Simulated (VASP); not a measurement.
Set up this calculation in VASP 6.6.1, as the native input.

* Task: single point
* Functional: PBE
* Potentials or basis: VASP PAW PBE potentials, release 64 (Ag, Cd, Si, Te)
* Cutoff: 520 eV
* k mesh: 6 × 6 × 6
* Occupations: gaussian, width 0.01 eV
* Spin: no spin polarisation
* Dipole correction: no
* Further INCAR settings: ALGO = Normal; EDIFF = 1e-07; NBANDS = 41

The structure of CdSiAg2Te4 lies in POSCAR:

```
CdSiAg2Te4
1.0
   -3.1865801777      3.1865801777      6.1915990651
    3.1865801777     -3.1865801777      6.1915990651
    3.1865801777      3.1865801777     -6.1915990651
Ag Cd Si Te
2 1 1 4
Direct
    0.0000000000      0.0000000000      0.0000000000
    0.7500000000      0.2500000000      0.5000000000
    0.2500000000      0.7500000000      0.5000000000
    0.5000000000      0.5000000000      0.0000000000
    0.1469586647      0.6102277191      0.9909242763
    0.3897722809      0.3806965572      0.5367309456
    0.6193034428      0.1560343884      0.0090757237
    0.8439656116      0.8530413353      0.4632690544
```

One way to write it, as run:

INCAR

```
SYSTEM = CdSiAg2Te4
PREC = Accurate ; ENCUT = 520
EDIFF = 1E-7 ; ISMEAR = 0
SIGMA = 0.01 ; LREAL = .FALSE.
LASPH = .TRUE. ; NELM = 100
ALGO = Normal ; ISIF = 2
LWAVE = .FALSE. ; LCHARG = .FALSE.
GGA = PE ; NBANDS = 41
```

KPOINTS

```
regular mesh
0
G
  6 6 6
  0 0 0
```

Potentials or basis: VASP PAW PBE potentials, release 64 (Ag, Cd, Si, Te).

Command:

```sh
$ cat potpaw_PBE.64/Ag/POTCAR potpaw_PBE.64/Cd/POTCAR potpaw_PBE.64/Si/POTCAR potpaw_PBE.64/Te/POTCAR > POTCAR
$ mpirun -np 1 vasp_std > vasp.out
```

It gave:

| Item | Value |
| --- | --- |
| Pressure | 1.4 GPa |
| Largest force | 0.095 eV/Å |
| Band gap on the k mesh | 0.60 eV |

Caveat: semilocal functionals underestimate gaps, and a narrow one can read as zero; spin-orbit coupling is left out, which moves the levels of the heavy elements.

Run time: 8.5 min on 1 thread of Intel(R) Xeon(R) Platinum 8488C (Sapphire Rapids), on a shared host, peak memory 0.74 GiB.
